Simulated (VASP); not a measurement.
## TiC: elastic constants with PBEsol

TiC:

```xyz
2
Lattice="0.0000 2.1657 2.1657 2.1657 0.0000 2.1657 2.1657 2.1657 0.0000" Properties=species:S:1:pos:R:3 pbc="T T T"
Ti    0.0000    0.0000    0.0000
C     2.1657    2.1657    2.1657
```

```
Program                   : VASP 6.6.1
Task                      : elastic constants
Functional                : PBEsol
Potentials or basis       : VASP PAW PBE potentials, release 64 (Ti_sv, C)
Cutoff                    : 600 eV
k mesh                    : 9 × 9 × 9
Occupations               : fermi-dirac, width 0.025 eV
Spin                      : no spin polarisation
Dipole correction         : no
Ions in elastic constants : relaxed
Further INCAR settings    : ALGO = Normal; EDIFF = 1e-08; IBRION = 6; POTIM = 0.015; NSW = 1; ISIF = 3
```

```
Elastic constants C11, C12, C44                         : 491, 113, 167 GPa
Voigt bulk modulus                                      : 239 GPa
Highest phonon frequency at Γ, LO-TO splitting left out : 532 cm⁻¹
```

Phonon frequencies in cm⁻¹ (negative: imaginary):
| q point | frequencies |
| --- | --- |
| (0.000, 0.000, 0.000) | 0 0 0 532 532 532 |

Elastic tensor in Voigt notation (GPa, in the Cartesian axes of the cell as first typed):
```
491 113 113   0   0   0
113 491 113   0   0   0
113 113 491   0   0   0
  0   0   0 167   0   0
  0   0   0   0 167   0
  0   0   0   0   0 167
```

Clamped-ion elastic tensor (GPa):
```
491 113 113   0   0   0
113 491 113   0   0   0
113 113 491   0   0   0
  0   0   0 167   0   0
  0   0   0   0 167   0
  0   0   0   0   0 167
```

Run time: 3 min on 1 thread of Intel(R) Xeon(R) Platinum 8488C (Sapphire Rapids), with other jobs on the host, peak memory 0.25 GiB.

On the elastic constants: the cell is under a tension of 6.5 GPa (a pressure of −6.5 GPa), the mean of the first three numbers on the first "in kB" line of OUTCAR. With IBRION = 6, VASP's tables follow a convention in which the nine constants of the upper-left block (C11, C12, …, C33) lack the cell's pressure, while stability, moduli and sound speeds follow from the slopes of stress against strain, which include it. So 6.5 GPa was taken from those nine, and the others, such as C44, are unchanged. That makes C11 491 GPa in place of 497, and the Voigt bulk modulus 239 GPa in place of 245.

Caveat: the cell is under stress, which shifts elastic constants; the PAW data sets were made with another functional, which shifts forces and pressure a little.
